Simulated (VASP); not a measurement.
# Zr (P6/mmm) in VASP: further runs

The runs below take Zr through relaxation of shape and atoms at fixed volume, with PBE.

Everything below comes from runs of VASP 6.6.1. Logs are shortened: lines on timing, memory, paths and dates and some standing lists are left out, and cuts for length are marked.

### Step 1. The cell of the first run

Symmetry: P6/mmm, No. 191, hexagonal system. Conventional cell: a = 4.992 Å, b = 4.992 Å, c = 3.117 Å, α = 90.00°, β = 90.00°, γ = 120.00°. Within 3.8 Å of Zr (site symmetry -6m2) lie 11 Zr at 2.88 to 3.28 Å. Within 4.1 Å of Zr (site symmetry 6/mmm) lie 14 Zr at 3.12 to 3.28 Å.

This isn't the form of Zr at room conditions, which is hcp.

### Step 2. Relaxation of shape and atoms at fixed volume, PBE (22.43 Å³/atom)

Input file INCAR:

```
PREC     = Accurate       # precision mode
ENCUT    = 500            # plane-wave cutoff, eV
EDIFF    = 1E-7           # SCF threshold, eV
ISMEAR   = 0              # smearing method
SIGMA    = 0.1            # smearing width, eV
LREAL    = False          # projectors in reciprocal space
LASPH    = True           # aspherical terms in the spheres
NELM     = 120            # most SCF steps
ALGO     = Normal         # electronic algorithm
ISIF     = 4              # what is computed and relaxed
LWAVE    = False          # write WAVECAR
LCHARG   = False          # write CHGCAR
GGA      = PE             # functional
IBRION   = 2              # ionic algorithm
NSW      = 50             # ionic steps
EDIFFG   = -0.01          # ionic threshold
GGA_COMPAT= False        
NELMIN   = 4
```

Input file KPOINTS:

```
regular mesh
0
Gamma
  12 12 14
```

Input file POSCAR:

```
Zr
1.0
    4.9920488934      0.0000000000      0.0000000000
   -2.4960244467      4.3232411586      0.0000000000
    0.0000000000      0.0000000000      3.1174132190
Zr
3
Direct
    0.6666666667      0.3333333333      0.5000000000
    0.3333333333      0.6666666667      0.5000000000
    0.0000000000      0.0000000000      0.0000000000
```

Potentials or basis: VASP PAW PBE potentials, release 64 (Zr_sv).

Command:

```
$ cat potpaw_PBE.64/Zr_sv/POTCAR > POTCAR
$ mpirun -np 1 vasp_std > vasp.out
```

OUTCAR:

```text
PREC = Accurate
   ENCUT = 500
   EDIFF = 1E-7
   ISMEAR = 0
   LREAL = False
   LASPH = True
   NELM = 120
   ISIF = 4
   GGA = PE
   IBRION = 2
   NSW = 50
   EDIFFG = -0.01
   NELMIN = 4

 ion  position               nearest neighbor table
   1  0.667  0.333  0.500-   2 2.88   2 2.88   2 2.88   3 3.28   3 3.28   3 3.28   3 3.28   3 3.28
                             3 3.28
   2  0.333  0.667  0.500-   1 2.88   1 2.88   1 2.88   3 3.28   3 3.28   3 3.28   3 3.28   3 3.28
                             3 3.28
   3  0.000  0.000  0.000-   1 3.28   2 3.28   1 3.28   2 3.28   2 3.28   2 3.28   1 3.28   1 3.28
                             1 3.28   1 3.28   2 3.28   2 3.28

  LATTYP: Found a hexagonal cell.
 ALAT       =     4.9920488934
 C/A-ratio  =     0.6244756984

  Lattice vectors:

 A1 = (   4.9920488934,   0.0000000000,   0.0000000000)
 A2 = (  -2.4960244467,   4.3232411586,   0.0000000000)
 A3 = (   0.0000000000,   0.0000000000,   3.1174132190)

Analysis of symmetry for initial positions (statically):
=====================================================================
 Subroutine PRICEL returns:
 Original cell was already a primitive cell.

 Routine SETGRP: Setting up the symmetry group for a
 hexagonal supercell.

 Subroutine GETGRP returns: Found 24 space group operations
 (whereof 24 operations were pure point group operations)
 out of a pool of 24 trial point group operations.

The static configuration has the point symmetry D_6h.

Analysis of symmetry for dynamics (positions and initial velocities):
=====================================================================
 Subroutine PRICEL returns:
 Original cell was already a primitive cell.

 Routine SETGRP: Setting up the symmetry group for a
 hexagonal supercell.

 Subroutine GETGRP returns: Found 24 space group operations
 (whereof 24 operations were pure point group operations)
 out of a pool of 24 trial point group operations.

The dynamic configuration has the point symmetry D_6h.

 Subroutine INISYM returns: Found 24 space group operations
 (whereof 24 operations are pure point group operations),
 and found     1 'primitive' translations

----------------------------------------------------------------------------------------

                                     Primitive cell

  volume of cell :      67.2795
[... 89 lines left out ...]
   ENCUT  =  500.0 eV  36.75 Ry    6.06 a.u.   9.10  9.10  5.68*2*pi/ulx,y,z
   NELM   =    120;   NELMIN=  4; NELMDL= -5     # of ELM steps
   EDIFF  = 0.1E-06   stopping-criterion for ELM
   LREAL  =      F    real-space projection
   EDIFFG = -.1E-01   stopping-criterion for IOM
   NSW    =     50    number of steps for IOM
   IBRION =      2    ionic relax: 0-MD 1-quasi-New 2-CG
   NFREE  =      1    steps in history (QN), initial steepest desc. (CG)
   ISIF   =      4    stress and relaxation
   ISYM   =      2    0-nonsym 1-usesym 2-fastsym
   POTIM  = 0.5000    time-step for ionic-motion
   TEBEG  =    0.0;   TEEND  =   0.0 temperature during run
   PSTRESS=    0.0 pullay stress
   NELECT =      36.0000    total number of electrons
   NUPDOWN=      -1.0000    fix difference up-down
   EMIN   =  10.00;   EMAX   =-10.00  energy-range for DOS
   EFERMI =   0.00;   METHOD = LEGACY
   ISMEAR =     0;   SIGMA  =   0.10  broadening in eV -4-tet -1-fermi 0-gaus
   EFERMI_NEDOS =   21; number of points for ismear=-14 and -15
   IALGO  =     38    algorithm
   IMIX   =      4    mixing-type and parameters
     AMIX     =   0.40;   BMIX     =  1.00
     AMIX_MAG =   1.60;   BMIX_MAG =  1.00
  volume/ion in A,a.u.               =      22.43       151.34
  Fermi-wavevector in a.u.,A,eV,Ry     =   1.329071  2.511580 24.033727  1.766429
  Thomas-Fermi vector in A             =   2.458261
   LORBIT       =      0    0 simple, 1 ext, 2 COOP (PROOUT), +10 PAW based schemes
   GGA     = PE    functional components
   LHFCALC =     F    Hartree Fock is set to
   AEXX    =    0.0000 exact exchange contribution
   IVDW    =     0    specifies the selected vdW correction
   LEPSILON=     F    determine dielectric tensor
   LRPA    =     F    only Hartree local field effects (RPA)
 conjugate gradient relaxation of ions
 non-spin polarized calculation
 Gauss-broadening in eV      SIGMA  =   0.10
  energy-cutoff  :      500.00
  volume of cell :       67.28
 maximum number of plane-waves:      1728
   NGX = 19   NGY = 19   NGZ = 11

 number of electron      36.0000000 magnetization

 Free energy of the ion-electron system (eV)
  ---------------------------------------------------
  ext. energy  EPLUGINS =         0.00000000
  ---------------------------------------------------
  free energy    TOTEN  =       -25.54709128 eV

  energy without entropy =      -25.53168897  energy(sigma->0) =      -25.53939013

 E-fermi :   9.2865     XC(G=0): -11.2514

 val. band max:        9.2839925549   @ k =   0.3333   0.1667   0.0714
 cond. band min:       9.2903253629   @ k =   0.4167   0.0833   0.2143
 fundamental gap:      0.0063328080
 Fermi energy:         9.2864944580

 k-point     1 :       0.0000    0.0000    0.0000
  band No.  band energies     occupation
      1     -39.5201      2.00000
      2     -39.2545      2.00000
      3     -39.0440      2.00000
      4     -17.6943      2.00000
      5     -17.6943      2.00000
      6     -17.6734      2.00000
[... 589 lines left out ...]
     21      10.1911      0.00000
     22      10.6981      0.00000

 [... further k-points ...]

------------------------ aborting loop because EDIFF is reached ----------------------------------------

  FORCE on cell =-STRESS in cart. coord.  units (eV):
  Direction    XX          YY          ZZ          XY          YZ          ZX
  --------------------------------------------------------------------------------------
  -------------------------------------------------------------------------------------
  Total        1.2819943      1.2819943      1.3027826      0.0000000      0.0000000      0.0000000
  in kB       30.5291005     30.5291005     31.0241481      0.0000000      0.0000000      0.0000000
  external PRESSURE =      30.6941164 kB  Pullay stress =       0.0000000 kB

 VOLUME and BASIS-vectors are now :
 -----------------------------------------------------------------------------
  energy-cutoff  :      500.00
  volume of cell :       67.28
      direct lattice vectors                 reciprocal lattice vectors
     4.992048893  0.000000000  0.000000000     0.200318551  0.115653969  0.000000000
    -2.496024447  4.323241159  0.000000000     0.000000000  0.231307938  0.000000000
     0.000000000  0.000000000  3.117413219     0.000000000  0.000000000  0.320778777

 POSITION                                       TOTAL-FORCE (eV/Angst)
 -----------------------------------------------------------------------------------
      2.49602      1.44108      1.55871         0.000000     -0.000000      0.000000
     -0.00000      2.88216      1.55871        -0.000000      0.000000     -0.000000
      0.00000      0.00000      0.00000         0.000000      0.000000      0.000000
 -----------------------------------------------------------------------------------
    total drift:                                0.000000     -0.000000     -0.000000

  FREE ENERGIE OF THE ION-ELECTRON SYSTEM (eV)
  ---------------------------------------------------
  free  energy   TOTEN  =       -25.5470912813 eV

  energy  without entropy=      -25.5316889727  energy(sigma->0) =      -25.53939013

 reached required accuracy - stopping structural energy minimisation
```

Wall time 5 min (1 thread of Oxide Virtual Turin-like, shared host); peak memory 0.26 GiB.

What came out:

```yaml
Free_energy: -25.5471 eV
Pressure_after_relaxing: 3.1 GPa
Band_gap_on_the_k_mesh: zero (bands 18 and 19 overlap by 0.59 eV)
```

Final structure:
```
Zr
1.0
     4.99205    0.00000    0.00000
    -2.49602    4.32324    0.00000
     0.00000    0.00000    3.11741
Zr
3
Direct
  0.66667 0.33333 0.50000
  0.33333 0.66667 0.50000
  0.00000 0.00000 0.00000
```

### Step 3. Relaxation of shape and atoms at fixed volume, PBE (23.81 Å³/atom)

This run uses another cell than the first one, of 23.81 Å³/atom.

Input file INCAR:

```
PREC     = Accurate       # precision mode
ENCUT    = 500            # plane-wave cutoff, eV
EDIFF    = 1E-7           # SCF threshold, eV
ISMEAR   = 0              # smearing method
SIGMA    = 0.1            # smearing width, eV
LREAL    = F              # projectors in reciprocal space
LASPH    = T              # aspherical terms in the spheres
NELM     = 120            # most SCF steps
ALGO     = Normal         # electronic algorithm
ISIF     = 4              # what is computed and relaxed
LWAVE    = F              # write WAVECAR
LCHARG   = F              # write CHGCAR
GGA      = PE             # functional
IBRION   = 2              # ionic algorithm
NSW      = 50             # ionic steps
EDIFFG   = -0.01          # ionic threshold
GGA_COMPAT= F            
NELMIN   = 4
```

KPOINTS is that of step 2.

Input file POSCAR:

```
Zr
1.0
    5.0929255445      0.0000000000      0.0000000000
   -2.5464627723      4.4106029011      0.0000000000
    0.0000000000      0.0000000000      3.1804082361
Zr
3
Direct
    0.6666666667      0.3333333333      0.5000000000
    0.3333333333      0.6666666667      0.5000000000
    0.0000000000      0.0000000000      0.0000000000
```

Potentials or basis: VASP PAW PBE potentials, release 64 (Zr_sv).

Command:

```
$ cat potpaw_PBE.64/Zr_sv/POTCAR > POTCAR
$ mpirun -np 1 vasp_std > vasp.out
```

Wall time 4.9 min (1 thread of Oxide Virtual Turin-like, shared host); peak memory 0.27 GiB.

It converged, with:

```yaml
Free_energy: -25.5504 eV
Pressure_after_relaxing: -2.7 GPa
Band_gap_on_the_k_mesh: zero (bands 18 and 19 overlap by 0.52 eV)
```

Stress tensor (GPa, compression positive):
```
-2.64  0.00  0.00
 0.00 -2.64  0.00
 0.00  0.00 -2.72
```

Final structure:
```
Zr
1.0
     5.09293    0.00000    0.00000
    -2.54646    4.41060    0.00000
     0.00000    0.00000    3.18041
Zr
3
Direct
  0.66667 0.33333 0.50000
  0.33333 0.66667 0.50000
  0.00000 0.00000 0.00000
```

Levels at points of the mesh, in eV from the Fermi level:
```tsv
k point	band 14	band 15	band 16	band 17	band 18	band 19	band 20	band 21	band 22
(0.00, 0.00, 0.00)	-2.26	-0.52	-0.52	-0.47	-0.47	-0.18	0.81	1.58	1.58
(0.50, 0.00, 0.00)	-3.14	-2.83	-0.57	-0.54	-0.45	0.03	0.66	1.10	1.44
(0.00, 0.00, 0.50)	-2.36	-2.17	-1.80	-1.80	-1.42	1.17	1.17	1.57	1.57
(0.50, 0.00, 0.50)	-2.28	-1.84	-1.39	-0.75	-0.49	0.33	0.90	1.04	1.33
```
